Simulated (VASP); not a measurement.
# CrPdS2 (P1) in VASP: single point with r2SCAN+U

Aim: the single point of CrPdS2 with r2SCAN+U.

All numbers are computed with VASP 6.6.1; they aren't measurements. Logs are shortened: lines on timing, memory, paths and dates and some standing lists are left out, and cuts for length are marked.

## Step 1: The cell of the first run

The typed cell holds 4 atoms: a = 3.502 Å, b = 3.543 Å, c = 6.759 Å, α = 104.86°, β = 103.39°, γ = 58.76°.

## Step 2: Single point, r2SCAN+U, collinear spin, ferrimagnetic start

Contents of POSCAR:

```
CrPdS2
1.0
    1.7069310000      3.0567530000      0.0562810000
   -1.7488210000      3.0809390000      0.0137040000
    0.0974810000     -1.9666390000      6.4653820000
Pd S Cr
1 2 1
Direct
    0.0927940000      0.9916200000      0.9932550000
    0.2035240000      0.0557620000      0.4167590000
    0.2718760000      0.2559850000      0.7465420000
    0.8436390000      0.8771440000      0.5504270000
```

Contents of INCAR.step1:

```
  PREC = Accurate
  ENCUT = 520
  ISMEAR = 0
  SIGMA = 0.2493
  LREAL = False
  LASPH = True
  NELM = 150
  ISPIN = 2
  MAGMOM = 1 0 0 -3
  LMAXMIX = 4
  LDAU = True
  LDAUTYPE = 2
  LDAUL = -1 -1 2
  LDAUU = 0 0 3.87
  LDAUJ = 0 0 0
  NBANDS = 29
  GGA = PE
  ALGO = Normal
  EDIFF = 1E-4
  LWAVE = True
  LCHARG = False
```

Contents of INCAR.step2:

```
  PREC = Accurate
  ENCUT = 520
  EDIFF = 1E-6
  ISMEAR = 0
  SIGMA = 0.2493
  LREAL = False
  LASPH = True
  NELM = 150
  ALGO = Normal
  ISIF = 2
  LWAVE = False
  LCHARG = False
  ISPIN = 2
  MAGMOM = 1 0 0 -3
  LORBIT = 11
  LMAXMIX = 4
  LDAU = True
  LDAUTYPE = 2
  LDAUL = -1 -1 2
  LDAUU = 0 0 3.87
  LDAUJ = 0 0 0
  LDAUPRINT = 1
  METAGGA = R2SCAN
  LMIXTAU = True
  NBANDS = 29
  ISTART = 1
```

Contents of KPOINTS:

```
Automatic mesh
0
Gamma
  6 6 3
  0 0.5 0
```

Potentials or basis: VASP PAW PBE potentials, release 64 (Pd, S, Cr_pv).

Command:

```console
cat potpaw_PBE.64/Pd/POTCAR potpaw_PBE.64/S/POTCAR potpaw_PBE.64/Cr_pv/POTCAR > POTCAR
cp INCAR.step1 INCAR
mpirun -np 1 vasp_std > vasp.out
cp INCAR.step2 INCAR
mpirun -np 1 vasp_std > vasp.out
```

OUTCAR:

```text
PREC = Accurate
   ENCUT = 520
   EDIFF = 1E-6
   ISMEAR = 0
   LREAL = False
   LASPH = True
   NELM = 150
   ISIF = 2
   ISPIN = 2
   LORBIT = 11
   METAGGA = R2SCAN
   ISTART = 1

 ion  position               nearest neighbor table
   1  0.093  0.992  0.993-   3 2.44   3 2.55   2 2.76   3 2.78   4 2.90
   2  0.204  0.056  0.417-   4 2.03   4 2.11   3 2.16   4 2.50   1 2.76
   3  0.272  0.256  0.747-   2 2.16   4 2.26   1 2.44   4 2.45   4 2.46   1 2.55   1 2.78
   4  0.844  0.877  0.550-   2 2.03   2 2.11   3 2.26   3 2.45   3 2.46   2 2.50   1 2.90

  LATTYP: Found a triclinic cell.
 ALAT       =     3.5427034608
 B/A-ratio  =     0.9755541056
 C/A-ratio  =     1.9077450500
 COS(alpha) =     0.0282431409
 COS(beta)  =     0.2564761812
 COS(gamma) =     0.4996289596

  Lattice vectors:

 A1 = (   1.7488210000,  -3.0809390000,  -0.0137040000)
 A2 = (   3.4557520000,  -0.0241860000,   0.0425770000)
 A3 = (   0.0974810000,  -1.9666390000,   6.4653820000)

Analysis of symmetry for initial positions (statically):
=====================================================================
 Subroutine PRICEL returns:
 Original cell was already a primitive cell.

 Routine SETGRP: Setting up the symmetry group for a
 triclinic supercell.

 Subroutine GETGRP returns: Found  1 space group operations
 (whereof  1 operations were pure point group operations)
 out of a pool of  2 trial point group operations.

The static configuration has the point symmetry C_1 .

Analysis of symmetry for dynamics (positions and initial velocities):
=====================================================================
 Subroutine PRICEL returns:
 Original cell was already a primitive cell.

 Routine SETGRP: Setting up the symmetry group for a
 triclinic supercell.

 Subroutine GETGRP returns: Found  1 space group operations
 (whereof  1 operations were pure point group operations)
 out of a pool of  2 trial point group operations.

The dynamic configuration has the point symmetry C_1 .

[... 184 lines left out ...]
  o =  0.1131  v =  0.5110 -0.4921 -0.2446  0.5188 -0.4095  0.0000  0.0000  0.0000  0.0000  0.0000      0.0000  0.0000  0.0000  0.0000  0.0000  0.0000  0.0000  0.0000  0.0000  0.0000
  o =  0.2186  v = -0.1378 -0.7393  0.0080 -0.6496 -0.1113  0.0000  0.0000  0.0000  0.0000  0.0000      0.0000  0.0000  0.0000  0.0000  0.0000  0.0000  0.0000  0.0000  0.0000  0.0000
  o =  0.5834  v =  0.0000  0.0000  0.0000  0.0000  0.0000 -0.0945 -0.7029 -0.0053 -0.7011 -0.0732      0.0000  0.0000  0.0000  0.0000  0.0000  0.0000  0.0000  0.0000  0.0000  0.0000
  o =  0.7063  v =  0.0000  0.0000  0.0000  0.0000  0.0000  0.2356 -0.6612 -0.0926  0.6585 -0.2552      0.0000  0.0000  0.0000  0.0000  0.0000  0.0000  0.0000  0.0000  0.0000  0.0000
  o =  0.8605  v =  0.0000  0.0000  0.0000  0.0000  0.0000 -0.7331 -0.2275  0.0488  0.2660  0.5812      0.0000  0.0000  0.0000  0.0000  0.0000  0.0000  0.0000  0.0000  0.0000  0.0000
  o =  0.8830  v =  0.0000  0.0000  0.0000  0.0000  0.0000  0.6300 -0.1201  0.0355 -0.0446  0.7651      0.0000  0.0000  0.0000  0.0000  0.0000  0.0000  0.0000  0.0000  0.0000  0.0000
  o =  0.9051  v =  0.0000  0.0000  0.0000  0.0000  0.0000 -0.0350  0.0499 -0.9939 -0.0461  0.0800      0.0000  0.0000  0.0000  0.0000  0.0000  0.0000  0.0000  0.0000  0.0000  0.0000

 number of electron      34.0000001 magnetization      -3.4359639

 Free energy of the ion-electron system (eV)
  ---------------------------------------------------
  ext. energy  EPLUGINS =         0.00000000
  ---------------------------------------------------
  free energy    TOTEN  =       -50.67512767 eV

  energy without entropy =      -50.63457863  energy(sigma->0) =      -50.65485315

 E-fermi :   7.1423     XC(G=0): -11.4083

 val. band max:        7.1357337355   @ k =   0.0000  -0.0833   0.3333
 cond. band min:       7.1608401047   @ k =   0.1667   0.2500  -0.0000
 fundamental gap:      0.0251063692
 Fermi energy:         7.1422805527

 spin component 1

 k-point     1 :       0.0000    0.0833   -0.0000
  band No.  band energies     occupation
      1     -34.7315      1.00000
      2     -34.6496      1.00000
      3     -34.1966      1.00000
      4     -10.6953      1.00000
      5      -6.5860      1.00000
      6      -0.6131      1.00000
[... 1529 lines left out ...]
     28      16.0728      0.00000
     29      16.9492      0.00000

 [... further k-points ...]

------------------------ aborting loop because EDIFF is reached ----------------------------------------

  FORCE on cell =-STRESS in cart. coord.  units (eV):
  Direction    XX          YY          ZZ          XY          YZ          ZX
  --------------------------------------------------------------------------------------
  -------------------------------------------------------------------------------------
  Total        7.8582856     10.1075661      8.3649690      5.1671451      0.1886421      1.7167960
  in kB      183.0262427    235.4139221    194.8273364    120.3472608      4.3936380     39.9856574
  external PRESSURE =     204.4225004 kB  Pullay stress =       0.0000000 kB

 VOLUME and BASIS-vectors are now :
 -----------------------------------------------------------------------------
  energy-cutoff  :      520.00
  volume of cell :       68.79
      direct lattice vectors                 reciprocal lattice vectors
     1.706931000  3.056753000  0.056281000     0.289960915  0.164386379  0.045631176
    -1.748821000  3.080939000  0.013704000    -0.288904973  0.160350077  0.053131193
     0.097481000 -1.966639000  6.465382000    -0.001911741 -0.001770857  0.154160067

 POSITION                                       TOTAL-FORCE (eV/Angst)
 -----------------------------------------------------------------------------------
     -1.47895      1.38540      6.44058         0.185585      0.006799      0.642215
      0.29051     -0.02569      2.70672        -2.960967      0.304140     -7.492762
      0.08918      0.15155      4.84549        -0.873554     -0.232861      4.042315
     -0.04028      4.19873      3.61822         3.648935     -0.078077      2.808232
 -----------------------------------------------------------------------------------
    total drift:                                0.001061     -0.001595     -0.002946

  FREE ENERGIE OF THE ION-ELECTRON SYSTEM (eV)
  ---------------------------------------------------
  free  energy   TOTEN  =       -50.6751276736 eV

  energy  without entropy=      -50.6345786275  energy(sigma->0) =      -50.65485315

 total charge

# of ion       s       p       d       tot
------------------------------------------
    1        0.314   0.247   8.684   9.245
    2        1.352   2.470   0.000   3.823
    3        1.349   2.360   0.000   3.708
    4        0.427   6.375   4.433  11.234
--------------------------------------------------
tot          3.442  11.452  13.117  28.011

 magnetization (x)

# of ion       s       p       d       tot
------------------------------------------
    1       -0.006  -0.004  -0.001  -0.012
    2        0.017   0.135   0.000   0.152
    3        0.005   0.116   0.000   0.121
    4       -0.079  -0.064  -3.394  -3.537
--------------------------------------------------
tot         -0.063   0.182  -3.396  -3.276
```

OSZICAR.step1:

```text
N       E                     dE             d eps       ncg     rms          rms(c)
DAV:   1     0.287059925569E+03    0.28706E+03   -0.16891E+04  6312   0.114E+03
DAV:   2    -0.263466917451E+01   -0.28969E+03   -0.27394E+03  6700   0.312E+02
DAV:   3    -0.192132878125E+02   -0.16579E+02   -0.16186E+02  7475   0.796E+01
DAV:   4    -0.195038110027E+02   -0.29052E+00   -0.28954E+00  7239   0.107E+01
DAV:   5    -0.195122922656E+02   -0.84813E-02   -0.84449E-02  9157   0.174E+00    0.256E+01
DAV:   6    -0.270194032724E+02   -0.75071E+01   -0.36166E+01  7197   0.541E+01    0.412E+01
DAV:   7    -0.186801570178E+02    0.83392E+01   -0.23627E+01  7819   0.585E+01    0.134E+01
DAV:   8    -0.187454099815E+02   -0.65253E-01   -0.22774E+00  7016   0.131E+01    0.721E+00
DAV:   9    -0.188732322263E+02   -0.12782E+00   -0.74574E-01  7408   0.594E+00    0.283E+00
DAV:  10    -0.189196056081E+02   -0.46373E-01   -0.13573E-01  7082   0.236E+00    0.138E+00
DAV:  11    -0.189266025455E+02   -0.69969E-02   -0.25096E-02  7286   0.120E+00    0.656E-01
DAV:  12    -0.189284032479E+02   -0.18007E-02   -0.66139E-03  7661   0.597E-01    0.311E-01
DAV:  13    -0.189288788516E+02   -0.47560E-03   -0.15507E-03  8145   0.254E-01    0.104E-01
DAV:  14    -0.189289050943E+02   -0.26243E-04   -0.24827E-04  6115   0.129E-01
   1 F= -.18928905E+02 E0= -.18904859E+02  d E =-.480913E-01  mag=    -3.3470
```

It took 11 min on 1 thread of AMD EPYC 7R13 (Zen 3), shared host; peak memory 0.32 GiB.

What came out:

```yaml
Free_energy: -50.6751 eV
Pressure: 20.4 GPa
Largest_force: 8.062 eV/Å
Net_moment: -3.44 μB per cell
Site_moments: Pd -0.01; S +0.15, +0.12; Cr -3.54 μB
Valence_electrons_inside_the_program's_atomic_spheres: Pd 9.24; S 3.82, 3.71; Cr 11.23
```

Forces on the atoms (eV/Å):
```
Pd   0.186  0.007  0.642
S   -2.961  0.304 -7.493
S   -0.874 -0.233  4.042
Cr   3.649 -0.078  2.808
```

Stress tensor (GPa, compression positive):
```
18.30 12.03  4.00
12.03 23.54  0.44
 4.00  0.44 19.48
```

Eigenvalues of the final occupation matrices:
| site | spin | trace | eigenvalues |
| --- | --- | --- | --- |
| site 4 d | 1 | 0.53 | 0.04 0.07 0.09 0.11 0.22 |
| site 4 d | 2 | 3.94 | 0.58 0.71 0.86 0.88 0.91 |

Caveat: the stress differs along the axes, from 18 to 24 GPa; the PAW data sets were made with another functional, which shifts forces and pressure a little; a cell with one magnetic atom can't hold antiferromagnetic order, which such compounds often take.
